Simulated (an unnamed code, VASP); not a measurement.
# In3Cu: VASP beside the unnamed code

The input INCAR:

```
AGGAC = 1.0 ; AGGAX = 1.0
ALDAC = 0.0 ; ALDAX = 1.0
ALGO = Normal ; EDIFF = 1E-6
ENCUT = 820 ; GGA = B5
GGA_COMPAT = F ; ISIF = 2
ISMEAR = 0 ; LASPH = T
LCHARG = F ; LDAU = T
LDAUJ = 0.34 0 ; LDAUL = 2 -1
LDAUPRINT = 1 ; LDAUTYPE = 1
LDAUU = 5.8 0 ; LMAXMIX = 4
LREAL = F ; LWAVE = F
NBANDS = 37 ; NELM = 200
PREC = Accurate ; SIGMA = 0.1
```

File KPOINTS:

```
k-points
0
Gamma
  2 2 2
```

POSCAR

```
In3Cu
1.0
    4.4827670000      0.0000000000      0.0000000000
    0.0000000000      4.4827670000      0.0000000000
    0.0000000000      0.0000000000      4.4827670000
In Cu
3 1
Direct
    0.0000000000      0.5000000000      0.5000000000
    0.5000000000      0.0000000000      0.5000000000
    0.5000000000      0.5000000000      0.0000000000
    0.0000000000      0.0000000000      0.0000000000
```

Input for the unnamed code:

```yaml
crystal:
  lattice:
    - [4.482767, 0.0, 0.0]
    - [0.0, 4.482767, 0.0]
    - [0.0, 0.0, 4.482767]
  atoms:
    - { symbol: In, position: [0.0, 0.5, 0.5] }
    - { symbol: In, position: [0.5, 0.0, 0.5] }
    - { symbol: In, position: [0.5, 0.5, 0.0] }
    - { symbol: Cu, position: [0.0, 0.0, 0.0] }
basis:
  ecutwfc: 420
kpoints:
  mp_grid: { grid: [2, 2, 2] }
hamiltonian:
  xc: blyp
  hubbard:
    sites: [{ species: In, l: d, u: 5.8, j: 0.34 }]
    projectors: ortho-atomic
scf:
  occupations: { method: gaussian, width: 0.1 }
output:
  forces: true
  stress: true
  eigenvalues: true
```

Alike in both runs: task single point; functional BLYP; k mesh 2 × 2 × 2; occupations gaussian, width 0.1 eV; no spin polarisation; Hubbard terms In d U = 5.8 eV, J = 0.34 eV.

```csv
,VASP,unnamed code
version,VASP 6.6.1,unnamed code
potentials or method,"VASP PAW PBE potentials, release 64 (In_d, Cu_sv_GW)","scalar-relativistic, plane waves, PAW"
plane-wave cutoff (eV),820,420
valence electrons in the cell,58,58
```

```csv
,VASP,unnamed code,unnamed code less VASP
gap on the k mesh at the Fermi level (eV),none,none,-
pressure (GPa),7.5,9.7,+2.25
```

VASP's potentials were made for PBE, not for BLYP. The programs project onto different local orbitals, so the same U acts differently, and such runs can settle in different states. A gap of «none» marks a metal or a gap that the smearing closes. The unnamed code's warnings: filled band counts differ across k points.

The k mesh is coarse, so the values compare programs but aren't converged.

Time and hardware:

- unnamed code: 2.3 s of wall time on 1 thread (processor not recorded), started by `dft run input.yaml --threads 1 --pin off --max-ram 1331MiB --backend cpu --events-out ev --progress --plain --runs-dir out`.

Each time is that of a single run on a shared host, so it is rough. A run may also have computed things that aren't shown. The unnamed code was a development build.
